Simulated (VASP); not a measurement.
# GeAs5 (F-43m) in VASP: single point with PBE

Aim: the single point of GeAs5 with PBE.

All numbers are computed with VASP 6.6.1; they aren't measurements. Logs are shortened: lines on timing, memory, paths and dates and some standing lists are left out, and cuts for length are marked.

## Step 1: The cell of the first run

It takes space group F-43m (No. 216, cubic). Conventional cell: a = 7.888 Å, b = 7.888 Å, c = 7.888 Å, α = 90.00°, β = 90.00°, γ = 90.00°. Within 4.3 Å of Ge (site symmetry -43m) lie 16 As at 3.27 to 3.42 Å. Within 4.3 Å of As (site symmetry -43m) lie 12 As at 3.27 Å and 4 Ge at 3.42 Å. Within 3.6 Å of As (site symmetry 3m) lie 9 As at 2.75 to 3.27 Å and 3 Ge at 3.27 Å.

The cell was generated, and may not be a known phase.

## Step 2: Single point, PBE

Input file INCAR:

```
SYSTEM = GeAs5
PREC = Accurate
ENCUT = 500
EDIFF = 1E-6
ISMEAR = 0
SIGMA = 0.1
LREAL = .False.
LASPH = .True.
NELM = 120
ALGO = Normal
ISIF = 2
LWAVE = .False.
LCHARG = .False.
GGA = PE
NBANDS = 28
GGA_COMPAT = .False.
```

Input file KPOINTS:

```
Automatic mesh
0
Gamma
  8 8 8
  0 0 0
```

Input file POSCAR:

```
GeAs5
1.0
    0.0000000000      3.9441952919      3.9441952919
    3.9441952919      0.0000000000      3.9441952919
    3.9441952919      3.9441952919      0.0000000000
Ge As
1 5
Direct
    0.0000000000      0.0000000000      0.0000000000
    0.7500000000      0.7500000000      0.7500000000
    0.3767903962      0.3767903962      0.8696288113
    0.3767903962      0.8696288113      0.3767903962
    0.8696288113      0.3767903962      0.3767903962
    0.3767903962      0.3767903962      0.3767903962
```

Potentials or basis: VASP PAW PBE potentials, release 64 (Ge_d, As).

Run with:

```
$ cat potpaw_PBE.64/Ge_d/POTCAR potpaw_PBE.64/As/POTCAR > POTCAR
$ mpirun -np 1 vasp_std > vasp.out
```

OUTCAR:

```text
SYSTEM = GeAs5
   PREC = Accurate
   ENCUT = 500
   EDIFF = 1E-6
   ISMEAR = 0
   LREAL = .False.
   LASPH = .True.
   NELM = 120
   ISIF = 2
   GGA = PE

 ion  position               nearest neighbor table
   1  0.000  0.000  0.000-
   2  0.750  0.750  0.750-
   3  0.377  0.377  0.870-   4 2.75   5 2.75   6 2.75   6 2.83   4 2.83   5 2.83
   4  0.377  0.870  0.377-   3 2.75   5 2.75   6 2.75   3 2.83   6 2.83   5 2.83
   5  0.870  0.377  0.377-   3 2.75   4 2.75   6 2.75   6 2.83   3 2.83   4 2.83
   6  0.377  0.377  0.377-   3 2.75   4 2.75   5 2.75   3 2.83   4 2.83   5 2.83

  LATTYP: Found a face centered cubic cell.
 ALAT       =     7.8883905838

  Lattice vectors:

 A1 = (   0.0000000000,   3.9441952919,   3.9441952919)
 A2 = (   3.9441952919,   0.0000000000,   3.9441952919)
 A3 = (   3.9441952919,   3.9441952919,   0.0000000000)

Analysis of symmetry for initial positions (statically):
=====================================================================
 Subroutine PRICEL returns:
 Original cell was already a primitive cell.

 Routine SETGRP: Setting up the symmetry group for a
 face centered cubic supercell.

 Subroutine GETGRP returns: Found 24 space group operations
 (whereof 24 operations were pure point group operations)
 out of a pool of 48 trial point group operations.

The static configuration has the point symmetry T_d .

Analysis of symmetry for dynamics (positions and initial velocities):
=====================================================================
 Subroutine PRICEL returns:
 Original cell was already a primitive cell.

 Routine SETGRP: Setting up the symmetry group for a
 face centered cubic supercell.

 Subroutine GETGRP returns: Found 24 space group operations
 (whereof 24 operations were pure point group operations)
 out of a pool of 48 trial point group operations.

The dynamic configuration has the point symmetry T_d .

 Subroutine INISYM returns: Found 24 space group operations
 (whereof 24 operations are pure point group operations),
 and found     1 'primitive' translations

----------------------------------------------------------------------------------------

                                     Primitive cell

  volume of cell :     122.7171

  direct lattice vectors                    reciprocal lattice vectors
     0.000000000  3.944195292  3.944195292    -0.126768571  0.126768571  0.126768571
     3.944195292  0.000000000  3.944195292     0.126768571 -0.126768571  0.126768571
     3.944195292  3.944195292  0.000000000     0.126768571  0.126768571 -0.126768571

  length of vectors
     5.577934474  5.577934474  5.577934474     0.219569605  0.219569605  0.219569605

  position of ions in fractional coordinates (direct lattice)
     0.000000000  0.000000000  0.000000000
     0.750000000  0.750000000  0.750000000
     0.376790396  0.376790396  0.869628811
     0.376790396  0.869628811  0.376790396
     0.869628811  0.376790396  0.376790396
     0.376790396  0.376790396  0.376790396

  ion indices of the primitive-cell ions
   primitive index   ion index
                 1           1
                 2           2
                 3           3
                 4           4
                 5           5
                 6           6

----------------------------------------------------------------------------------------

 KPOINTS: Automatic mesh

Automatic generation of k-mesh.
 Grid dimensions read from file:
 generate k-points for:    8    8    8

 Generating k-lattice:

  Cartesian coordinates                     Fractional coordinates (reciprocal lattice)
    -0.015846071  0.015846071  0.015846071     0.125000000  0.000000000  0.000000000
     0.015846071 -0.015846071  0.015846071     0.000000000  0.125000000  0.000000000
     0.015846071  0.015846071 -0.015846071     0.000000000  0.000000000  0.125000000

  Length of vectors
     0.027446201  0.027446201  0.027446201

  Shift w.r.t. Gamma in fractional coordinates (k-lattice)
     0.000000000  0.000000000  0.000000000

 Subroutine IBZKPT returns following result:
 ===========================================

 Found     29 irreducible k-points:

 Following reciprocal coordinates:
            Coordinates               Weight
  0.000000  0.000000  0.000000      1.000000
  0.125000  0.000000  0.000000      8.000000
  0.250000  0.000000  0.000000      8.000000
  0.375000  0.000000  0.000000      8.000000
  0.500000  0.000000  0.000000      4.000000
  0.125000  0.125000  0.000000      6.000000
[... 16 lines left out ...]
  0.500000  0.250000  0.125000     48.000000
 -0.375000  0.250000  0.125000     24.000000
 [... further k-points ...]
   k-points           NKPTS =     29   k-points in BZ     NKDIM =     29   number of bands    NBANDS=     28
   number of dos      NEDOS =    301   number of ions     NIONS =      6
   total plane-waves  NPLWV =  74088
   dimension x,y,z NGX =    42 NGY =   42 NGZ =   42
   dimension x,y,z NGXF=    84 NGYF=   84 NGZF=   84
   ions per type =               1   5
   NGX,Y,Z   is equivalent  to a cutoff of  12.52, 12.52, 12.52 a.u.
   NGXF,Y,Z  is equivalent  to a cutoff of  25.04, 25.04, 25.04 a.u.
 SYSTEM =  GeAs5
   PREC   = accura    normal or accurate (medium, high low for compatibility)
   ISTART =      0    job   : 0-new  1-cont  2-samecut
   ICHARG =      2    charge: 1-file 2-atom 10-const
   ISPIN  =      1    spin polarized calculation?
   LNONCOLLINEAR =      F non collinear calculations
   LSORBIT =      F    spin-orbit coupling
   LASPH  =      T    aspherical Exc in radial PAW
   ENCUT  =  500.0 eV  36.75 Ry    6.06 a.u.  10.17 10.17 10.17*2*pi/ulx,y,z
   NELM   =    120;   NELMIN=  2; NELMDL= -5     # of ELM steps
   EDIFF  = 0.1E-05   stopping-criterion for ELM
   LREAL  =      F    real-space projection
   EDIFFG = 0.1E-04   stopping-criterion for IOM
   NSW    =      0    number of steps for IOM
   IBRION =     -1    ionic relax: 0-MD 1-quasi-New 2-CG
   NFREE  =      0    steps in history (QN), initial steepest desc. (CG)
   ISIF   =      2    stress and relaxation
   ISYM   =      2    0-nonsym 1-usesym 2-fastsym
   POTIM  = 0.5000    time-step for ionic-motion
   TEBEG  =    0.0;   TEEND  =   0.0 temperature during run
   PSTRESS=    0.0 pullay stress
   NELECT =      39.0000    total number of electrons
   NUPDOWN=      -1.0000    fix difference up-down
   EMIN   =  10.00;   EMAX   =-10.00  energy-range for DOS
   EFERMI =   0.00;   METHOD = LEGACY
   ISMEAR =     0;   SIGMA  =   0.10  broadening in eV -4-tet -1-fermi 0-gaus
   EFERMI_NEDOS =   21; number of points for ismear=-14 and -15
   IALGO  =     38    algorithm
   IMIX   =      4    mixing-type and parameters
     AMIX     =   0.40;   BMIX     =  1.00
     AMIX_MAG =   1.60;   BMIX_MAG =  1.00
  volume/ion in A,a.u.               =      20.45       138.02
  Fermi-wavevector in a.u.,A,eV,Ry     =   1.117192  2.111187 16.981687  1.248119
  Thomas-Fermi vector in A             =   2.253813
   LORBIT       =      0    0 simple, 1 ext, 2 COOP (PROOUT), +10 PAW based schemes
   GGA     = PE    functional components
   LHFCALC =     F    Hartree Fock is set to
   AEXX    =    0.0000 exact exchange contribution
   IVDW    =     0    specifies the selected vdW correction
   LEPSILON=     F    determine dielectric tensor
   LRPA    =     F    only Hartree local field effects (RPA)
 non-spin polarized calculation
 Gauss-broadening in eV      SIGMA  =   0.10
  energy-cutoff  :      500.00
  volume of cell :      122.72
 maximum number of plane-waves:      3142
 NGX is ok and might be reduce to    42
   NGX = 21   NGY = 21   NGZ = 21

 number of electron      39.0000015 magnetization

 Free energy of the ion-electron system (eV)
  ---------------------------------------------------
  ext. energy  EPLUGINS =         0.00000000
  ---------------------------------------------------
  free energy    TOTEN  =       -24.43141250 eV

  energy without entropy =      -24.40828657  energy(sigma->0) =      -24.41984953

 E-fermi :   5.8831     XC(G=0): -10.4950

 val. band max:        5.8565971886   @ k =   0.3750   0.2500   0.0000
 cond. band min:       5.8851823460   @ k =  -0.3750   0.3750   0.1250
 fundamental gap:      0.0285851574
 Fermi energy:         5.8831234146

 k-point     1 :       0.0000    0.0000    0.0000
  band No.  band energies     occupation
      1     -19.4013      2.00000
      2     -19.4013      2.00000
      3     -19.4009      2.00000
      4     -19.4009      2.00000
      5     -19.4009      2.00000
      6      -8.9590      2.00000
[... 20 lines left out ...]
     27      12.4120      0.00000
     28      12.4662      0.00000

 k-point     2 :       0.1250    0.0000    0.0000
  band No.  band energies     occupation
      1     -19.4013      2.00000
      2     -19.4013      2.00000
      3     -19.4009      2.00000
      4     -19.4009      2.00000
      5     -19.4009      2.00000
      6      -8.8659      2.00000
[... 20 lines left out ...]
     27      11.6852      0.00000
     28      12.2601      0.00000

 k-point     3 :       0.2500    0.0000    0.0000
  band No.  band energies     occupation
      1     -19.4013      2.00000
      2     -19.4013      2.00000
      3     -19.4009      2.00000
      4     -19.4009      2.00000
      5     -19.4009      2.00000
      6      -8.5959      2.00000
[... 20 lines left out ...]
     27       9.9829      0.00000
     28      11.7528      0.00000

 k-point     4 :       0.3750    0.0000    0.0000
  band No.  band energies     occupation
      1     -19.4013      2.00000
      2     -19.4013      2.00000
      3     -19.4009      2.00000
      4     -19.4008      2.00000
      5     -19.4008      2.00000
      6      -8.1981      2.00000
[... 20 lines left out ...]
     27       9.6943      0.00000
     28      11.1448      0.00000

 k-point     5 :       0.5000    0.0000    0.0000
  band No.  band energies     occupation
      1     -19.4013      2.00000
      2     -19.4013      2.00000
      3     -19.4010      2.00000
      4     -19.4008      2.00000
      5     -19.4008      2.00000
      6      -7.9283      2.00000
[... 20 lines left out ...]
     27       9.7164      0.00000
     28      10.8431      0.00000

 k-point     6 :       0.1250    0.1250    0.0000
  band No.  band energies     occupation
      1     -19.4013      2.00000
      2     -19.4013      2.00000
      3     -19.4010      2.00000
      4     -19.4009      2.00000
      5     -19.4009      2.00000
      6      -8.8345      2.00000
[... 463 lines left out ...]
      5     -19.4007      2.00000
      6      -7.2314      2.00000
[... 20 lines left out ...]
     27       7.9756      0.00000
     28      10.6339      0.00000

 k-point    22 :       0.3750    0.2500    0.1250
  band No.  band energies     occupation
      1     -19.4014      2.00000
      2     -19.4013      2.00000
      3     -19.4010      2.00000
      4     -19.4008      2.00000
      5     -19.4008      2.00000
      6      -8.3560      2.00000
[... 20 lines left out ...]
     27       9.3191      0.00000
     28      10.8805      0.00000

 k-point    23 :       0.5000    0.2500    0.1250
  band No.  band energies     occupation
      1     -19.4014      2.00000
      2     -19.4013      2.00000
      3     -19.4009      2.00000
      4     -19.4008      2.00000
      5     -19.4008      2.00000
      6      -7.9622      2.00000
[... 20 lines left out ...]
     27       8.8846      0.00000
     28      10.0746      0.00000

 k-point    24 :      -0.3750    0.2500    0.1250
  band No.  band energies     occupation
      1     -19.4014      2.00000
      2     -19.4013      2.00000
      3     -19.4009      2.00000
      4     -19.4008      2.00000
      5     -19.4008      2.00000
      6      -7.6884      2.00000
[... 20 lines left out ...]
     27       8.9206      0.00000
     28       9.6859      0.00000

 [... further k-points ...]

------------------------ aborting loop because EDIFF is reached ----------------------------------------

  FORCE on cell =-STRESS in cart. coord.  units (eV):
  Direction    XX          YY          ZZ          XY          YZ          ZX
  --------------------------------------------------------------------------------------
  -------------------------------------------------------------------------------------
  Total        0.0591391      0.0591391      0.0591391     -0.0000000      0.0000000      0.0000000
  in kB        0.7721120      0.7721120      0.7721120     -0.0000000      0.0000000      0.0000000
  external PRESSURE =       0.7721120 kB  Pullay stress =       0.0000000 kB

 VOLUME and BASIS-vectors are now :
 -----------------------------------------------------------------------------
  energy-cutoff  :      500.00
  volume of cell :      122.72
      direct lattice vectors                 reciprocal lattice vectors
     0.000000000  3.944195292  3.944195292    -0.126768571  0.126768571  0.126768571
     3.944195292  0.000000000  3.944195292     0.126768571 -0.126768571  0.126768571
     3.944195292  3.944195292  0.000000000     0.126768571  0.126768571 -0.126768571

 POSITION                                       TOTAL-FORCE (eV/Angst)
 -----------------------------------------------------------------------------------
      0.00000      0.00000      0.00000         0.000000      0.000000      0.000000
      5.91629      5.91629      5.91629         0.000000      0.000000      0.000000
      4.91612      4.91612      2.97227         0.004308      0.004308     -0.004308
      4.91612      2.97227      4.91612         0.004308     -0.004308      0.004308
      2.97227      4.91612      4.91612        -0.004308      0.004308      0.004308
      2.97227      2.97227      2.97227        -0.004308     -0.004308     -0.004308
 -----------------------------------------------------------------------------------
    total drift:                               -0.000000     -0.000000     -0.000000

  FREE ENERGIE OF THE ION-ELECTRON SYSTEM (eV)
  ---------------------------------------------------
  free  energy   TOTEN  =       -24.4314124999 eV

  energy  without entropy=      -24.4082865682  energy(sigma->0) =      -24.41984953
```

Run time: 2 min. Hardware: 1 thread of Intel Xeon 8481C, shared host; peak memory 0.3 GiB.

Results:

```yaml
Free_energy: -24.4314 eV
Pressure: 0.1 GPa
Largest_force: 0.007 eV/Å
Band_gap_on_the_k_mesh: zero (an odd number of electrons rules out a gap without spin polarisation)
```

Forces in eV/Å, atoms in the order of the input:
```
Ge   0.000  0.000  0.000
As   0.000  0.000  0.000
As   0.004  0.004 -0.004
As   0.004 -0.004  0.004
As  -0.004  0.004  0.004
As  -0.004 -0.004 -0.004
```

Levels at points of the mesh, in eV from the Fermi level:
| k point | band 16 | band 17 | band 18 | band 19 | band 20 | band 21 | band 22 | band 23 | band 24 | band 25 |
| --- | --- | --- | --- | --- | --- | --- | --- | --- | --- | --- |
| (0.00, 0.00, 0.00) | -3.06 | -3.06 | -2.12 | -2.12 | -2.12 | 2.50 | 2.50 | 2.50 | 3.69 | 3.69 |
| (0.50, 0.00, 0.00) | -2.14 | -1.85 | -1.48 | -1.48 | -0.16 | 0.15 | 1.47 | 1.47 | 1.97 | 3.18 |
| (0.50, 0.50, 0.00) | -1.20 | -1.20 | -0.95 | -0.85 | -0.73 | -0.60 | 0.33 | 1.00 | 1.00 | 1.31 |

Caveat: an odd number of electrons without spin polarisation forces a metal; a magnetic or distorted state may lie lower.

The gap in the log of VASP goes by the Fermi energy; the results here count the filled bands.